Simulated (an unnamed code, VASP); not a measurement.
**One calculation of FeCl, two programs**

```
CELL_PARAMETERS angstrom
3.32075 0.00000 0.00000
0.00000 3.30935 0.00000
0.00000 0.00000 4.69536
ATOMIC_POSITIONS crystal
Fe 0.00210 0.00044 0.00128
Fe 0.49747 0.49640 0.49767
Cl 0.49876 0.50321 0.00307
Cl 0.99917 0.00125 0.50296
```

Alike in both runs: task single point; functional PBE; k mesh 1 × 1 × 1; collinear spin.

|  | VASP | unnamed code |
| --- | --- | --- |
| version | VASP 6.6.1 | unnamed-code development build ahead of 0.2.0 |
| potentials or method | VASP PAW PBE potentials, release 64 (Fe, Cl) | PAW (an earlier, plane waves, scalar-relativistic |
| plane-wave cutoff (eV) | 600 | 844 |
| occupations | fermi-dirac, width 0.1 eV | fermi-dirac |

|  | VASP | unnamed code | unnamed code less VASP |
| --- | --- | --- | --- |
| net moment per atom (μB) | 0.00 | 0.00 | -0.001 |
| size of the moment on the site where the two differ most (μB) | 2.60 | 2.47 | -0.132 |

Site moments also hang on the region over which each program counts them. The unnamed code's warnings: dm fallback engaged, stability check not made.

The k mesh is coarse, so the values compare programs but aren't converged.
